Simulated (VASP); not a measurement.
# C4F in VASP: single point with PBE

Aim: the single point of C4F with PBE.

Program: VASP 6.6.1. These are calculated values, not measurements. Logs are shortened: lines on timing, memory, paths and dates and some standing lists are left out, and cuts for length are marked.

## (1) The cell of the first run

The cell holds a slab with vacuum, 10 atoms: a = 2.526 Å, b = 2.526 Å, c = 31.433 Å, α = 90.00°, β = 90.00°, γ = 120.00°.

## (2) Single point, PBE

Contents of INCAR:

```
PREC = Accurate
ENCUT = 520
EDIFF = 1E-6
ISMEAR = 0
SIGMA = 0.03
LREAL = False
LASPH = True
NELM = 120
ALGO = Normal
ISIF = 2
LWAVE = False
LCHARG = False
LDIPOL = True
IDIPOL = 3
DIPOL = 0.5 0.5 0.500
GGA = PE
NBANDS = 34
GGA_COMPAT = False
NELMDL = -8
```

Contents of KPOINTS:

```
regular mesh
0
Gamma
  12 12 1
```

Contents of POSCAR:

```
C4F
1.0
    2.5255210061      0.0000000290      0.0000000000
   -1.2627605281      2.1871653346      0.0000000000
    0.0000000000      0.0000000000     31.4327415223
C F
8 2
Direct
    1.0000000000      0.0000000000      0.3935501351
    0.6666666667      0.3333333333      0.4096336003
    0.6666666667      0.3333333333      0.4589933136
    0.3333333333      0.6666666667      0.4754036615
    0.3333333333      0.6666666667      0.5245963459
    0.0000000000      0.0000000000      0.5410066913
    0.0000000000      0.0000000000      0.5903663998
    0.6666666667      0.3333333333      0.6064498665
    0.6666666667      0.3333333333      0.6500464335
    1.0000000000      0.0000000000      0.3499535665
```

Potentials or basis: VASP PAW PBE potentials, release 64 (C, F).

On the command line:

```bash
$ cat potpaw_PBE.64/C/POTCAR potpaw_PBE.64/F/POTCAR > POTCAR
$ mpirun -np 1 vasp_std > vasp.out
```

OUTCAR:

```text
PREC = Accurate
   ENCUT = 520
   EDIFF = 1E-6
   ISMEAR = 0
   LREAL = False
   LASPH = True
   NELM = 120
   ISIF = 2
   GGA = PE
   NELMDL = -8

 ion  position               nearest neighbor table
   1  0.000  0.000  0.394-  10 1.37   2 1.54   2 1.54   2 1.54
   2  0.667  0.333  0.410-   1 1.54   1 1.54   1 1.54   3 1.55
   3  0.667  0.333  0.459-   4 1.55   4 1.55   4 1.55   2 1.55
   4  0.333  0.667  0.475-   5 1.55   3 1.55   3 1.55   3 1.55
   5  0.333  0.667  0.525-   4 1.55   6 1.55   6 1.55   6 1.55
   6  0.000  0.000  0.541-   5 1.55   5 1.55   5 1.55   7 1.55
   7  0.000  0.000  0.590-   8 1.54   8 1.54   8 1.54   6 1.55
   8  0.667  0.333  0.606-   9 1.37   7 1.54   7 1.54   7 1.54
   9  0.667  0.333  0.650-   8 1.37
  10  0.000  0.000  0.350-   1 1.37

  LATTYP: Found a hexagonal cell.
 ALAT       =     2.5255210061
 C/A-ratio  =    12.4460423993

  Lattice vectors:

 A1 = (   2.5255210061,   0.0000000290,   0.0000000000)
 A2 = (  -1.2627605281,   2.1871653346,   0.0000000000)
 A3 = (   0.0000000000,   0.0000000000,  31.4327415223)

Analysis of symmetry for initial positions (statically):
=====================================================================
 Subroutine PRICEL returns:
 Original cell was already a primitive cell.

 Routine SETGRP: Setting up the symmetry group for a
 hexagonal supercell.

 Subroutine GETGRP returns: Found 12 space group operations
 (whereof  6 operations were pure point group operations)
 out of a pool of 24 trial point group operations.

The static configuration has the point symmetry C_3v.
 The point group associated with its full space group is D_3d.

Analysis of symmetry for dynamics (positions and initial velocities):
=====================================================================
 Subroutine PRICEL returns:
 Original cell was already a primitive cell.

 Routine SETGRP: Setting up the symmetry group for a
 hexagonal supercell.

 Subroutine GETGRP returns: Found 12 space group operations
 (whereof  6 operations were pure point group operations)
 out of a pool of 24 trial point group operations.

The dynamic configuration has the point symmetry C_3v.
 The point group associated with its full space group is D_3d.

 Subroutine INISYM returns: Found 12 space group operations
 (whereof  6 operations are pure point group operations),
 and found     1 'primitive' translations

----------------------------------------------------------------------------------------

                                     Primitive cell

  volume of cell :     173.6260

  direct lattice vectors                    reciprocal lattice vectors
     2.525521006  0.000000029  0.000000000     0.395957900  0.228606406  0.000000000
    -1.262760528  2.187165335  0.000000000    -0.000000005  0.457212803  0.000000000
     0.000000000  0.000000000 31.432741522     0.000000000  0.000000000  0.031813961

  length of vectors
     2.525521006  2.525521006 31.432741522     0.457212803  0.457212803  0.031813961

  position of ions in fractional coordinates (direct lattice)
     0.000000000  0.000000000  0.393550135
     0.666666667  0.333333333  0.409633600
     0.666666667  0.333333333  0.458993314
     0.333333333  0.666666667  0.475403662
     0.333333333  0.666666667  0.524596346
     0.000000000  0.000000000  0.541006691
     0.000000000  0.000000000  0.590366400
     0.666666667  0.333333333  0.606449867
     0.666666667  0.333333333  0.650046434
     0.000000000  0.000000000  0.349953566

  ion indices of the primitive-cell ions
   primitive index   ion index
                 1           1
                 2           2
                 3           3
                 4           4
                 5           5
                 6           6
                 7           7
                 8           8
                 9           9
                10          10

----------------------------------------------------------------------------------------

 KPOINTS: regular mesh

Automatic generation of k-mesh.
 Grid dimensions read from file:
 generate k-points for:   12   12    1

 Generating k-lattice:

  Cartesian coordinates                     Fractional coordinates (reciprocal lattice)
     0.032996492  0.019050534  0.000000000     0.083333333  0.000000000  0.000000000
    -0.000000000  0.038101067  0.000000000     0.000000000  0.083333333  0.000000000
     0.000000000  0.000000000  0.031813961     0.000000000  0.000000000  1.000000000

  Length of vectors
     0.038101067  0.038101067  0.031813961

  Shift w.r.t. Gamma in fractional coordinates (k-lattice)
     0.000000000  0.000000000  0.000000000

 Subroutine IBZKPT returns following result:
 ===========================================

 Found     19 irreducible k-points:

 Following reciprocal coordinates:
            Coordinates               Weight
  0.000000  0.000000  0.000000      1.000000
  0.083333  0.000000  0.000000      6.000000
  0.166667  0.000000  0.000000      6.000000
  0.250000  0.000000  0.000000      6.000000
  0.333333  0.000000  0.000000      6.000000
  0.416667  0.000000  0.000000      6.000000
[... 11 lines left out ...]
  0.333333  0.250000  0.000000     12.000000
  0.333333  0.333333  0.000000      2.000000
   k-points           NKPTS =     19   k-points in BZ     NKDIM =     19   number of bands    NBANDS=     34
   number of dos      NEDOS =    301   number of ions     NIONS =     10
   total plane-waves  NPLWV =  96000
   dimension x,y,z NGX =    20 NGY =   20 NGZ =  240
   dimension x,y,z NGXF=    40 NGYF=   40 NGZF=  480
   ions per type =               8   2
   NGX,Y,Z   is equivalent  to a cutoff of  13.17, 13.17, 12.69 a.u.
   NGXF,Y,Z  is equivalent  to a cutoff of  26.33, 26.33, 25.39 a.u.
 SYSTEM =  unknown system
   PREC   = accura    normal or accurate (medium, high low for compatibility)
   ISTART =      0    job   : 0-new  1-cont  2-samecut
   ICHARG =      2    charge: 1-file 2-atom 10-const
   ISPIN  =      1    spin polarized calculation?
   LNONCOLLINEAR =      F non collinear calculations
   LSORBIT =      F    spin-orbit coupling
   LASPH  =      T    aspherical Exc in radial PAW
   ENCUT  =  520.0 eV  38.22 Ry    6.18 a.u.   4.70  4.70 58.44*2*pi/ulx,y,z
   NELM   =    120;   NELMIN=  2; NELMDL= -8     # of ELM steps
   EDIFF  = 0.1E-05   stopping-criterion for ELM
   LREAL  =      F    real-space projection
   EDIFFG = 0.1E-04   stopping-criterion for IOM
   NSW    =      0    number of steps for IOM
   IBRION =     -1    ionic relax: 0-MD 1-quasi-New 2-CG
   NFREE  =      0    steps in history (QN), initial steepest desc. (CG)
   ISIF   =      2    stress and relaxation
   ISYM   =      2    0-nonsym 1-usesym 2-fastsym
   POTIM  = 0.5000    time-step for ionic-motion
   TEBEG  =    0.0;   TEEND  =   0.0 temperature during run
   PSTRESS=    0.0 pullay stress
   NELECT =      46.0000    total number of electrons
   NUPDOWN=      -1.0000    fix difference up-down
   EMIN   =  10.00;   EMAX   =-10.00  energy-range for DOS
   EFERMI =   0.00;   METHOD = LEGACY
   ISMEAR =     0;   SIGMA  =   0.03  broadening in eV -4-tet -1-fermi 0-gaus
   EFERMI_NEDOS =   21; number of points for ismear=-14 and -15
   IALGO  =     38    algorithm
   IMIX   =      4    mixing-type and parameters
     AMIX     =   0.40;   BMIX     =  1.00
     AMIX_MAG =   1.60;   BMIX_MAG =  1.00
  volume/ion in A,a.u.               =      17.36       117.17
  Fermi-wavevector in a.u.,A,eV,Ry     =   1.051451  1.986955 15.041918  1.105550
  Thomas-Fermi vector in A             =   2.186495
   LORBIT       =      0    0 simple, 1 ext, 2 COOP (PROOUT), +10 PAW based schemes
   GGA     = PE    functional components
   LHFCALC =     F    Hartree Fock is set to
   AEXX    =    0.0000 exact exchange contribution
   IVDW    =     0    specifies the selected vdW correction
   LEPSILON=     F    determine dielectric tensor
   LRPA    =     F    only Hartree local field effects (RPA)
 non-spin polarized calculation
 Gauss-broadening in eV      SIGMA  =   0.03
  energy-cutoff  :      520.00
  volume of cell :      173.63
 maximum number of plane-waves:      4725
 NGX is ok and might be reduce to    20
   NGX =  9   NGY =  9   NGZ =117

 number of electron      46.0000001 magnetization

 dipolmoment           0.000000      0.000000     -0.000007 electrons x Angstroem

 Free energy of the ion-electron system (eV)
  ---------------------------------------------------
  ext. energy  EPLUGINS =         0.00000000
  ---------------------------------------------------
  free energy    TOTEN  =       -79.80012578 eV

  energy without entropy =      -79.80012578  energy(sigma->0) =      -79.80012578

 E-fermi :  -2.3006     XC(G=0):  -4.8523

 val. band max:       -2.4929557528   @ k =   0.0000   0.0000   0.0000
 cond. band min:       2.0262281856   @ k =   0.3333   0.0000   0.0000
 fundamental gap:      4.5191839385
 Fermi energy:        -2.3006131864

 k-point     1 :       0.0000    0.0000    0.0000
  band No.  band energies     occupation
      1     -27.9838      2.00000
      2     -27.9834      2.00000
      3     -23.5656      2.00000
      4     -22.2793      2.00000
      5     -20.4033      2.00000
      6     -18.6078      2.00000
[... 26 lines left out ...]
     33       5.5923      0.00000
     34       5.5937      0.00000

 k-point     2 :       0.0833    0.0000    0.0000
  band No.  band energies     occupation
      1     -27.9178      2.00000
      2     -27.9173      2.00000
      3     -23.3987      2.00000
      4     -22.1208      2.00000
      5     -20.2569      2.00000
      6     -18.4687      2.00000
[... 26 lines left out ...]
     33       5.7440      0.00000
     34       5.9438      0.00000

 k-point     3 :       0.1667    0.0000    0.0000
  band No.  band energies     occupation
      1     -27.7332      2.00000
      2     -27.7328      2.00000
      3     -22.8993      2.00000
      4     -21.6472      2.00000
      5     -19.8198      2.00000
      6     -18.0536      2.00000
[... 26 lines left out ...]
     33       6.2372      0.00000
     34       6.5024      0.00000

 k-point     4 :       0.2500    0.0000    0.0000
  band No.  band energies     occupation
      1     -27.4705      2.00000
      2     -27.4702      2.00000
      3     -22.0734      2.00000
      4     -20.8648      2.00000
      5     -19.1005      2.00000
      6     -17.3704      2.00000
[... 26 lines left out ...]
     33       7.4943      0.00000
     34       7.5771      0.00000

 k-point     5 :       0.3333    0.0000    0.0000
  band No.  band energies     occupation
      1     -27.1943      2.00000
      2     -27.1940      2.00000
      3     -20.9346      2.00000
      4     -19.7906      2.00000
      5     -18.1231      2.00000
      6     -16.4481      2.00000
[... 436 lines left out ...]
 k-point    17 :       0.2500    0.2500    0.0000
  band No.  band energies     occupation
      1     -26.9121      2.00000
      2     -26.9118      2.00000
      3     -19.2031      2.00000
      4     -18.1730      2.00000
      5     -16.6930      2.00000
      6     -15.0887      2.00000
[... 26 lines left out ...]
     33       9.4232      0.00000
     34       9.7715      0.00000

 k-point    18 :       0.3333    0.2500    0.0000
  band No.  band energies     occupation
      1     -26.8050      2.00000
      2     -26.8048      2.00000
      3     -17.7660      2.00000
      4     -16.9901      2.00000
      5     -16.1393      2.00000
      6     -14.7598      2.00000
[... 26 lines left out ...]
     33       9.8680      0.00000
     34      10.3547      0.00000

 k-point    19 :       0.3333    0.3333    0.0000
  band No.  band energies     occupation
      1     -26.7669      2.00000
      2     -26.7667      2.00000
      3     -16.5653      2.00000
      4     -16.4829      2.00000
      5     -16.4828      2.00000
      6     -14.5995      2.00000
[... 26 lines left out ...]
     33      11.0108      0.00000
     34      11.0410      0.00000

------------------------ aborting loop because EDIFF is reached ----------------------------------------

 vacuum level on the upper side and lower side of the slab       (xc-potential included)        -0.009        -0.009

  FORCE on cell =-STRESS in cart. coord.  units (eV):
  Direction    XX          YY          ZZ          XY          YZ          ZX
  --------------------------------------------------------------------------------------
  -------------------------------------------------------------------------------------
  Total        2.9872725      2.9872725      1.0220921      0.0000000     -0.0000000      0.0000000
  in kB       27.5657970     27.5657970      9.4316081      0.0000000     -0.0000000      0.0000000
  external PRESSURE =      21.5210674 kB  Pullay stress =       0.0000000 kB

 VOLUME and BASIS-vectors are now :
 -----------------------------------------------------------------------------
  energy-cutoff  :      520.00
  volume of cell :      173.63
      direct lattice vectors                 reciprocal lattice vectors
     2.525521006  0.000000029  0.000000000     0.395957900  0.228606406  0.000000000
    -1.262760528  2.187165335  0.000000000    -0.000000005  0.457212803  0.000000000
     0.000000000  0.000000000 31.432741522     0.000000000  0.000000000  0.031813961

 POSITION                                       TOTAL-FORCE (eV/Angst)
 -----------------------------------------------------------------------------------
      0.00000      0.00000     12.37036        -0.000000      0.000000      0.312742
      1.26276      0.72906     12.87591        -0.000000     -0.000000      0.007615
      1.26276      0.72906     14.42742         0.000000     -0.000000      0.004994
     -0.00000      1.45811     14.94324         0.000000     -0.000000     -0.003985
     -0.00000      1.45811     16.48950        -0.000000     -0.000000      0.003985
      0.00000      0.00000     17.00532        -0.000000      0.000000     -0.004994
      0.00000      0.00000     18.55683        -0.000000      0.000000     -0.007615
      1.26276      0.72906     19.06238         0.000000     -0.000000     -0.312742
      1.26276      0.72906     20.43274        -0.000000      0.000000      0.351758
      0.00000      0.00000     11.00000         0.000000     -0.000000     -0.351758
 -----------------------------------------------------------------------------------
    total drift:                               -0.000001      0.000000     -0.001084

  FREE ENERGIE OF THE ION-ELECTRON SYSTEM (eV)
  ---------------------------------------------------
  free  energy   TOTEN  =       -79.8001257838 eV

  energy  without entropy=      -79.8001257838  energy(sigma->0) =      -79.80012578

 vacuum level on the upper side and lower side of the slab         5.381         5.381
```

It took 3.6 min on 1 thread of Intel Xeon (Emerald Rapids), shared host; peak memory 0.32 GiB.

Results:

```
Free energy            : -79.8001 eV
Largest force          : 0.352 eV/Å
Band gap on the k mesh : 4.52 eV (least direct gap 4.54 eV)
```

Forces in eV/Å, atoms in the order of the input:
```
C    0.000  0.000  0.313
C    0.000  0.000  0.008
C    0.000  0.000  0.005
C    0.000  0.000 -0.004
C    0.000  0.000  0.004
C    0.000  0.000 -0.005
C    0.000  0.000 -0.008
C    0.000  0.000 -0.313
F    0.000  0.000  0.352
F    0.000  0.000 -0.352
```
